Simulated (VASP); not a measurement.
## Cl: single point with LDA

The system is Cl.

```
Cl
1.0
     0.00000    2.08739    2.08739
     2.08739    0.00000    2.08739
     2.08739    2.08739    0.00000
Cl
1
Direct
  0.00000 0.00000 0.00000
```

```yaml
Program: VASP 6.6.1
Task: single point
Functional: LDA
Potentials_or_basis: VASP PAW LDA potentials, release 64 (Cl)
Cutoff: 500 eV
k_mesh: 15 × 15 × 15
Occupations: fermi-dirac, width 0.1 eV
Spin: no spin polarisation
Dipole_correction: no
Further_INCAR_settings: ALGO = Normal; EDIFF = 1e-06; NBANDS = 10
```

The pressure is -0.1 GPa and the band gap on the k mesh is zero (an odd number of electrons rules out a gap without spin polarisation).

Levels at points of the mesh, in eV from the Fermi level:
```tsv
k point	band 2	band 3	band 4	band 5	band 6	band 7
(0.00, 0.00, 0.00)	1.07	1.07	1.07	10.77	13.90	13.90
```

It took 9.8 s on 1 thread of Intel Xeon 8481C (shared host), peak memory 0.13 GiB.

Caveat: an odd number of electrons without spin polarisation forces a metal; a magnetic or distorted state may lie lower.
